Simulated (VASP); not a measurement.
# ZrTi3N4 (P-6m2) in VASP: further runs, part 3 of 3

VASP 6.6.1. Earlier steps stand in the parts before.

## (4) Single point, PBE, collinear spin

This run uses another cell than the first one, of 12.61 Å³/atom.

File INCAR:

```
PREC = Accurate ; ENCUT = 600
EDIFF = 1E-6 ; ISMEAR = 0
SIGMA = 0.1 ; LREAL = F
LASPH = T ; NELM = 200
ALGO = Normal ; ISIF = 2
LWAVE = F ; LCHARG = F
ISPIN = 2 ; MAGMOM = 0 1 1 1 0 0 0 0
LORBIT = 11 ; LMAXMIX = 4
GGA = PE ; NBANDS = 48
GGA_COMPAT = F
```

File KPOINTS:

```
regular mesh
0
Gamma
  6 6 2
```

File POSCAR:

```
ZrTi3N4
1.0
    3.2332846900      0.0000000000      0.0000000000
   -1.6166423500      2.8001066800      0.0000000000
    0.0000000000      0.0000000000     11.1389499900
Zr Ti N
1 3 4
Direct
    0.6666666700      0.3333333300      0.5000000000
    0.3333333300      0.6666666700      0.7500000000
    0.3333333300      0.6666666700      0.2500000000
    0.6666666700      0.3333333300      0.0000000000
    0.0000000000      0.0000000000      0.6250000000
    0.0000000000      0.0000000000      0.1250000000
    0.0000000000      0.0000000000      0.8750000000
    0.0000000000      0.0000000000      0.3750000000
```

Potentials or basis: VASP PAW PBE potentials, release 64 (Zr_sv, Ti_sv, N).

Started as:

```
cat potpaw_PBE.64/Zr_sv/POTCAR potpaw_PBE.64/Ti_sv/POTCAR potpaw_PBE.64/N/POTCAR > POTCAR
mpirun -np 1 vasp_std > vasp.out
```

OUTCAR:

```text
PREC = Accurate
   ENCUT = 600
   EDIFF = 1E-6
   ISMEAR = 0
   LREAL = F
   LASPH = T
   NELM = 200
   ISIF = 2
   ISPIN = 2
   LORBIT = 11
   GGA = PE

 ion  position               nearest neighbor table
   1  0.667  0.333  0.500-   5 2.33   8 2.33   5 2.33   8 2.33   5 2.33   8 2.33   2 3.35   3 3.35
                             2 3.35   3 3.35   2 3.35   3 3.35
   2  0.333  0.667  0.750-   5 2.33   7 2.33   5 2.33   7 2.33   5 2.33   7 2.33   1 3.35   1 3.35
                             1 3.35
   3  0.333  0.667  0.250-   6 2.33   8 2.33   6 2.33   8 2.33   6 2.33   8 2.33   1 3.35   1 3.35
                             1 3.35
   4  0.667  0.333  0.000-   6 2.33   7 2.33   6 2.33   7 2.33   6 2.33   7 2.33
   5  0.000  0.000  0.625-   1 2.33   2 2.33   1 2.33   2 2.33   1 2.33   2 2.33
   6  0.000  0.000  0.125-   3 2.33   4 2.33   4 2.33   3 2.33   4 2.33   3 2.33
   7  0.000  0.000  0.875-   2 2.33   4 2.33   4 2.33   2 2.33   4 2.33   2 2.33
   8  0.000  0.000  0.375-   1 2.33   3 2.33   1 2.33   3 2.33   1 2.33   3 2.33

  LATTYP: Found a hexagonal cell.
 ALAT       =     3.2332846900
 C/A-ratio  =     3.4450879084

  Lattice vectors:

 A1 = (   3.2332846900,   0.0000000000,   0.0000000000)
 A2 = (  -1.6166423500,   2.8001066800,   0.0000000000)
 A3 = (   0.0000000000,   0.0000000000,  11.1389499900)

Analysis of symmetry for initial positions (statically):
=====================================================================
 Subroutine PRICEL returns:
 Original cell was already a primitive cell.

 Routine SETGRP: Setting up the symmetry group for a
 hexagonal supercell.

 Subroutine GETGRP returns: Found 12 space group operations
 (whereof 12 operations were pure point group operations)
 out of a pool of 24 trial point group operations.

The static configuration has the point symmetry D_3h.

Analysis of symmetry for dynamics (positions and initial velocities):
=====================================================================
 Subroutine PRICEL returns:
 Original cell was already a primitive cell.

 Routine SETGRP: Setting up the symmetry group for a
 hexagonal supercell.

 Subroutine GETGRP returns: Found 12 space group operations
 (whereof 12 operations were pure point group operations)
 out of a pool of 24 trial point group operations.

The dynamic configuration has the point symmetry D_3h.

Analysis of structural, dynamic, and magnetic symmetry:
=====================================================================
 Subroutine PRICEL returns:
 Original cell was already a primitive cell.

 Routine SETGRP: Setting up the symmetry group for a
 hexagonal supercell.

 Subroutine GETGRP returns: Found 12 space group operations
 (whereof 12 operations were pure point group operations)
 out of a pool of 24 trial point group operations.

The overall configuration has the point symmetry D_3h.

 Subroutine INISYM returns: Found 12 space group operations
 (whereof 12 operations are pure point group operations),
 and found     1 'primitive' translations

----------------------------------------------------------------------------------------

                                     Primitive cell

  volume of cell :     100.8470
[... 100 lines left out ...]
   PSTRESS=    0.0 pullay stress
   NELECT =      68.0000    total number of electrons
   NUPDOWN=      -1.0000    fix difference up-down
   EMIN   =  10.00;   EMAX   =-10.00  energy-range for DOS
   EFERMI =   0.00;   METHOD = LEGACY
   ISMEAR =     0;   SIGMA  =   0.10  broadening in eV -4-tet -1-fermi 0-gaus
   EFERMI_NEDOS =   21; number of points for ismear=-14 and -15
   IALGO  =     38    algorithm
   IMIX   =      4    mixing-type and parameters
     AMIX     =   0.40;   BMIX     =  1.00
     AMIX_MAG =   1.60;   BMIX_MAG =  1.00
  volume/ion in A,a.u.               =      12.61        85.07
  Fermi-wavevector in a.u.,A,eV,Ry     =   1.435567  2.712829 28.039612  2.060853
  Thomas-Fermi vector in A             =   2.554852
   LORBIT       =     11    0 simple, 1 ext, 2 COOP (PROOUT), +10 PAW based schemes
   GGA     = PE    functional components
   LHFCALC =     F    Hartree Fock is set to
   AEXX    =    0.0000 exact exchange contribution
   IVDW    =     0    specifies the selected vdW correction
   LEPSILON=     F    determine dielectric tensor
   LRPA    =     F    only Hartree local field effects (RPA)
 spin polarized calculation
 Gauss-broadening in eV      SIGMA  =   0.10
  energy-cutoff  :      600.00
  volume of cell :      100.85
 maximum number of plane-waves:      3408
 NGX is ok and might be reduce to    28

 number of electron      67.9999999 magnetization       0.2260150

 Free energy of the ion-electron system (eV)
  ---------------------------------------------------
  ext. energy  EPLUGINS =         0.00000000
  ---------------------------------------------------
  free energy    TOTEN  =       -75.66008938 eV

  energy without entropy =      -75.63971403  energy(sigma->0) =      -75.64990171

 E-fermi :   8.4935     XC(G=0): -11.7378

 val. band max:        8.4802351827   @ k =   0.5000   0.0000   0.0000
 cond. band min:       8.5100756540   @ k =   0.3333   0.0000   0.0000
 fundamental gap:      0.0298404713
 Fermi energy:         8.4935211281

 spin component 1

 k-point     1 :       0.0000    0.0000    0.0000
  band No.  band energies     occupation
      1     -49.6071      1.00000
      2     -49.3917      1.00000
      3     -49.3914      1.00000
      4     -40.8884      1.00000
      5     -25.8699      1.00000
      6     -25.7000      1.00000
[... 675 lines left out ...]
     45      11.1961      0.00000
     46      11.2185      0.00000
 Fermi energy:         8.4935211281

 spin component 2

 k-point     1 :       0.0000    0.0000    0.0000
  band No.  band energies     occupation
      1     -49.4566      1.00000
      2     -49.4559      1.00000
      3     -49.3845      1.00000
      4     -40.8491      1.00000
      5     -25.7576      1.00000
      6     -25.7206      1.00000
[... 675 lines left out ...]
     45      11.1962      0.00000
     46      11.2268      0.00000
 [bands above 46 left out]

------------------------ aborting loop because EDIFF is reached ----------------------------------------

  FORCE on cell =-STRESS in cart. coord.  units (eV):
  Direction    XX          YY          ZZ          XY          YZ          ZX
  --------------------------------------------------------------------------------------
  -------------------------------------------------------------------------------------
  Total      -21.5921095    -21.5921095    -20.2195423      0.0000000      0.0000000      0.0000000
  in kB     -343.0385112   -343.0385114   -321.2322399      0.0000006      0.0000000      0.0000000
  external PRESSURE =    -335.7697542 kB  Pullay stress =       0.0000000 kB

 VOLUME and BASIS-vectors are now :
 -----------------------------------------------------------------------------
  energy-cutoff  :      600.00
  volume of cell :      100.85
      direct lattice vectors                 reciprocal lattice vectors
     3.233284690  0.000000000  0.000000000     0.309283003  0.178564626  0.000000000
    -1.616642350  2.800106680  0.000000000     0.000000000  0.357129251  0.000000000
     0.000000000  0.000000000 11.138949990     0.000000000  0.000000000  0.089775069

 POSITION                                       TOTAL-FORCE (eV/Angst)
 -----------------------------------------------------------------------------------
      1.61664      0.93337      5.56947        -0.000000      0.000000      0.000000
     -0.00000      1.86674      8.35421         0.000000      0.000000      0.348967
     -0.00000      1.86674      2.78474         0.000000     -0.000000     -0.348967
      1.61664      0.93337      0.00000        -0.000000     -0.000000      0.000000
      0.00000      0.00000      6.96184         0.000000     -0.000000      0.695818
      0.00000      0.00000      1.39237         0.000000     -0.000000     -0.020137
      0.00000      0.00000      9.74658         0.000000     -0.000000      0.020137
      0.00000      0.00000      4.17711         0.000000     -0.000000     -0.695818
 -----------------------------------------------------------------------------------
    total drift:                                0.000002     -0.000001     -0.000000

  FREE ENERGIE OF THE ION-ELECTRON SYSTEM (eV)
  ---------------------------------------------------
  free  energy   TOTEN  =       -75.6600893841 eV

  energy  without entropy=      -75.6397140326  energy(sigma->0) =      -75.64990171

 total charge

# of ion       s       p       d       tot
------------------------------------------
    1        2.157   6.015   1.561   9.734
    2        2.137   6.111   1.763  10.011
    3        2.137   6.111   1.763  10.011
    4        2.138   6.107   1.746   9.991
    5        1.236   2.387   0.000   3.623
    6        1.240   2.328   0.000   3.567
    7        1.240   2.328   0.000   3.567
    8        1.236   2.387   0.000   3.623
--------------------------------------------------
tot         13.521  33.773   6.833  54.127

 magnetization (x)

# of ion       s       p       d       tot
------------------------------------------
    1        0.001   0.003   0.058   0.062
    2       -0.001  -0.002  -0.063  -0.066
    3       -0.001  -0.002  -0.063  -0.066
    4        0.002   0.005   0.217   0.224
    5        0.000   0.004   0.000   0.004
    6       -0.000  -0.002   0.000  -0.002
    7       -0.000  -0.002   0.000  -0.002
    8        0.000   0.004   0.000   0.004
--------------------------------------------------
tot          0.002   0.009   0.148   0.158
```

Wall time 5.8 min (1 thread of Oxide Virtual Turin-like, shared host); peak memory 0.34 GiB.

Results:

```yaml
Free_energy: -75.6601 eV
Pressure: -33.6 GPa
Largest_force: 0.696 eV/Å
Net_moment: 0.23 μB per cell
Site_moments: Zr +0.06; Ti -0.07, +0.22 (each value once); N +0.00, -0.00 (each value once) μB
Valence_electrons_inside_the_program's_atomic_spheres: Zr 9.73; Ti 10.01, 9.99 (each value once); N 3.62, 3.57 (each value once)
```

Forces in eV/Å, atoms in the order of the input:
```
Zr   0.000  0.000  0.000
Ti   0.000  0.000  0.349
Ti   0.000  0.000 -0.349
Ti   0.000  0.000  0.000
N    0.000  0.000  0.696
N    0.000  0.000 -0.020
N    0.000  0.000  0.020
N    0.000  0.000 -0.696
```

Levels at points of the mesh, in eV from the Fermi level:
Spin up:
| k point | band 31 | band 32 | band 33 | band 34 | band 35 | band 36 | band 37 | band 38 |
| --- | --- | --- | --- | --- | --- | --- | --- | --- |
| (0.00, 0.00, 0.00) | -2.31 | -0.84 | -0.45 | 0.15 | 0.15 | 0.58 | 0.58 | 0.91 |
| (0.50, 0.00, 0.00) | -2.44 | -1.74 | -1.56 | -0.11 | -0.01 | 1.37 | 1.40 | 1.47 |
| (0.00, 0.00, 0.50) | -2.45 | -2.42 | 0.28 | 0.42 | 0.42 | 0.58 | 0.62 | 0.62 |
| (0.50, 0.00, 0.50) | -2.72 | -2.64 | -0.93 | -0.76 | 0.55 | 0.97 | 1.47 | 1.47 |
Spin down:
```
           k point  band 31  band 32  band 33  band 34  band 35  band 36  band 37  band 38
(0.00, 0.00, 0.00)    -2.30    -0.83    -0.39     0.20     0.20     0.61     0.61     0.84
(0.50, 0.00, 0.00)    -2.43    -1.68    -1.55    -0.18     0.19     1.43     1.43     1.48
(0.00, 0.00, 0.50)    -2.43    -2.41     0.36     0.50     0.50     0.53     0.64     0.64
(0.50, 0.00, 0.50)    -2.68    -2.64    -0.86    -0.76     0.67     1.01     1.47     1.64
```

Caveat: the k points lie up to 0.37 Å⁻¹ apart.

## (5) Relaxation of cell and atoms, PBE

File INCAR:

```
PREC     = Accurate       # precision mode
ENCUT    = 600            # plane-wave cutoff, eV
EDIFF    = 1E-7           # SCF threshold, eV
ISMEAR   = 0              # smearing method
SIGMA    = 0.1            # smearing width, eV
LREAL    = False          # projectors in reciprocal space
LASPH    = True           # aspherical terms in the spheres
NELM     = 120            # most SCF steps
ALGO     = Normal         # electronic algorithm
ISIF     = 3              # what is computed and relaxed
LWAVE    = False          # write WAVECAR
LCHARG   = False          # write CHGCAR
GGA      = PE             # functional
IBRION   = 2              # ionic algorithm
NSW      = 100            # ionic steps
EDIFFG   = -0.01          # ionic threshold
GGA_COMPAT= False        
NELMIN   = 4
```

File KPOINTS:

```
regular mesh
0
Gamma
  12 12 4
```

File POSCAR:

```
ZrTi3N4
1.0
    3.0015605839      0.0000000000      0.0000000000
   -1.5007802919      2.5994277166      0.0000000000
    0.0000000000      0.0000000000     10.4910700593
Zr Ti N
1 3 4
Direct
    0.6666666667      0.3333333333      0.5000000000
    0.3333333333      0.6666666667      0.7566772925
    0.3333333333      0.6666666667      0.2433227075
    0.6666666667      0.3333333333      0.0000000000
    0.0000000000      0.0000000000      0.6356633274
    0.0000000000      0.0000000000      0.1214575430
    0.0000000000      0.0000000000      0.8785424570
    0.0000000000      0.0000000000      0.3643366726
```

Started as:

```
cat potpaw_PBE.64/Zr_sv/POTCAR potpaw_PBE.64/Ti_sv/POTCAR potpaw_PBE.64/N/POTCAR > POTCAR
mpirun -np 1 vasp_std > vasp.out
```

It took 21 min on 1 thread of Oxide Virtual Turin-like, shared host; peak memory 0.32 GiB.

Results (log left out):

```yaml
Free_energy: -78.1597 eV
Relaxed_volume: 10.25 Å³/atom
Relaxed_cell: a = 3.009 Å, b = 3.009 Å, c = 10.453 Å, α = 90.00°, β = 90.00°, γ = 120.00°
Space_group_after_relaxing_to_0.1_Å: P-6m2 (No. 187)
Energy_gained_by_relaxing: 0.4 meV/atom
Ionic_steps: 6
Pressure_after_relaxing: 0.0 GPa
Largest_force_after_relaxing: 0.004 eV/Å
Band_gap_on_the_k_mesh: zero (bands 34 and 35 overlap by 0.93 eV)
```

Forces on the atoms (eV/Å):
```
Zr   0.000  0.000  0.000
Ti   0.000  0.000 -0.004
Ti   0.000  0.000  0.004
Ti   0.000  0.000  0.000
N    0.000  0.000  0.001
N    0.000  0.000  0.000
N    0.000  0.000  0.000
N    0.000  0.000 -0.001
```

Step by step:
| step | energy change (eV) | largest force (eV/Å) | pressure (GPa) | volume (Å³) |
| --- | --- | --- | --- | --- |
| 1 | 0.0000 | 0.0482 | 0.28 | 81.85 |
| 2 | -0.0025 | 0.0304 | -0.33 | 82.07 |
| 3 | -0.0029 | 0.0230 | -0.17 | 82.01 |
| 4 | -0.0029 | 0.0044 | 0.22 | 81.89 |
| 5 | -0.0030 | 0.0103 | 0.04 | 81.95 |
| 6 | -0.0030 | 0.0036 | 0.00 | 81.96 |

Final structure:
```yaml
crystal:
  lattice:
    - [3.00899, 0.00000, 0.00000]
    - [-1.50449, 2.60586, 0.00000]
    - [0.00000, 0.00000, 10.45318]
  atoms:
    - { symbol: Zr, position: [0.66667, 0.33333, 0.50000] }
    - { symbol: Ti, position: [0.33333, 0.66667, 0.75691] }
    - { symbol: Ti, position: [0.33333, 0.66667, 0.24309] }
    - { symbol: Ti, position: [0.66667, 0.33333, 0.00000] }
    - { symbol: N, position: [0.00000, 0.00000, 0.63555] }
    - { symbol: N, position: [0.00000, 0.00000, 0.12157] }
    - { symbol: N, position: [0.00000, 0.00000, 0.87843] }
    - { symbol: N, position: [0.00000, 0.00000, 0.36445] }
```

Levels at points of the mesh, in eV from the Fermi level:
```csv
k point,band 30,band 31,band 32,band 33,band 34,band 35,band 36,band 37,band 38,band 39
"(0.00, 0.00, 0.00)",-2.89,-2.89,-0.95,-0.72,0.20,0.20,0.77,0.77,1.38,1.47
"(0.50, 0.00, 0.00)",-3.86,-2.81,-2.30,-1.85,-0.16,0.10,1.77,2.06,2.18,2.21
"(0.00, 0.00, 0.50)",-3.18,-2.97,-2.88,0.52,0.63,0.63,0.76,0.82,0.82,0.96
"(0.50, 0.00, 0.50)",-3.37,-3.28,-3.09,-1.23,-0.85,0.91,1.15,2.06,2.14,2.38
```

## (6) Summary

```csv
task,spin,cell,k mesh,gap on the mesh (eV),pressure (GPa),moment (μB),largest force (eV/Å)
single point,off,"a = 3.008, b = 3.008, c = 10.449 Å, angles 90.0, 90.0, 120.0°, 8 atoms, atomic positions A",12 × 12 × 4,none,0.3,-,-
single point,collinear,"a = 3.002, b = 3.002, c = 10.491 Å, angles 90.0, 90.0, 120.0°, 8 atoms, atomic positions B",6 × 6 × 2,none,0.3,0.01,0.01
single point,collinear,"a = 3.233, b = 3.233, c = 11.139 Å, angles 90.0, 90.0, 120.0°, 8 atoms, atomic positions C",6 × 6 × 2,none,-33.6,0.23,0.70
relaxation of cell and atoms,off,"relaxed from a = 3.002, b = 3.002, c = 10.491 Å, angles 90.0, 90.0, 120.0°, 8 atoms, atomic positions B",12 × 12 × 4,none,0.0,-,-
```

Alike in all rows: level PBE; potentials or basis VASP PAW PBE potentials, release 64 (Zr_sv, Ti_sv, N); cutoff (eV) 600; smearing gaussian 0.1 eV.

Caveats: some runs use coarse meshes.

Total energies depend on the potentials used, so only differences within one code and one set of settings carry meaning.

The gap in the log of VASP goes by the Fermi energy; the results here count the filled bands.